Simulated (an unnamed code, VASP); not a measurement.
# Two plane-wave programs on AlN2

Contents of INCAR:

```
  ALGO = Normal
  EDIFF = 1E-6
  EDIFFG = -0.01
  ENCUT = 600
  GGA = PE
  IBRION = 2
  ISIF = 3
  ISMEAR = 0
  LASPH = T
  LCHARG = F
  LREAL = F
  LWAVE = F
  NELM = 80
  NSW = 100
  PREC = Accurate
  SIGMA = 0.1
```

KPOINTS

```
k-points
0
Gamma
  10 8 14
```

POSCAR

```
AlN2
1.0
    3.9580495459      0.0000000000      0.0000000000
    0.0000000000      4.7129466260      0.0000000000
    0.0000000000      0.0000000000      2.7565783466
Al N
2 4
Direct
    0.5000000000      0.5000000000      0.5000000000
    0.0000000000      0.0000000000      0.0000000000
    0.3684354873      0.9075362899      0.5000000000
    0.8684354873      0.5924637101      0.0000000000
    0.6315645127      0.0924637101      0.5000000000
    0.1315645127      0.4075362899      0.0000000000
```

Input for the unnamed code:

```yaml
crystal:
  lattice:
    - [3.9580495459, 0.0, 0.0]
    - [0.0, 4.712946626, 0.0]
    - [0.0, 0.0, 2.7565783466]
  atoms:
    - { symbol: Al, position: [0.5, 0.5, 0.5] }
    - { symbol: Al, position: [0.0, 0.0, 0.0] }
    - { symbol: "N", position: [0.3684354873, 0.9075362899, 0.5] }
    - { symbol: "N", position: [0.8684354873, 0.5924637101, 0.0] }
    - { symbol: "N", position: [0.6315645127, 0.0924637101, 0.5] }
    - { symbol: "N", position: [0.1315645127, 0.4075362899, 0.0] }
basis:
  ecutwfc: 420
kpoints:
  mp_grid: { grid: [10, 8, 14] }
hamiltonian:
  xc: pbe
scf:
  occupations: { method: gaussian, width: 0.1 }
output:
  forces: true
  stress: true
  eigenvalues: true
  write_density: true
  write_potential: true
  elf: true
  volumetric_format: npy
relax:
  adjacent_minimum: "off"
  f_tol: 0.01
  max_steps: 80
  cell: { stress_tol: 0.05 }
```

Alike in both runs: task relaxation of cell and atoms; functional PBE; k mesh 10 × 8 × 14; occupations gaussian, width 0.1 eV; no spin polarisation.

|  | VASP | unnamed code |
| --- | --- | --- |
| version | VASP 6.6.1 | unnamed code |
| potentials or method | VASP PAW PBE potentials, release 64 (Al, N) | scalar-relativistic, plane waves, PAW |
| plane-wave cutoff (eV) | 600 | 420 |
| valence electrons in the cell | 26 | 26 |

```tsv
	VASP	unnamed code	unnamed code less VASP
gap on the k mesh at the Fermi level, each at its own relaxed structure (eV)	none	none	-
relaxed volume (Å³/atom)	8.60	8.62	+0.020
relaxed length of the cell vector where the two differ most in proportion (Å)	2.793	2.795	+0.0024
```

A gap of «none» marks a metal or a gap that the smearing closes.

Time and hardware:

- unnamed code: 91 s of wall time on 1 thread of an Arm Neoverse V2, started by `dft run input.yaml --threads 1 --pin off --max-ram 2560MiB --backend cpu --events-out ev --progress --plain --runs-dir out`.

Each run was timed once on a shared host, so it is rough. The unnamed code's time covers its whole relaxation, of 7 steps. The unnamed code was a development build. These times show the scale of the cost.
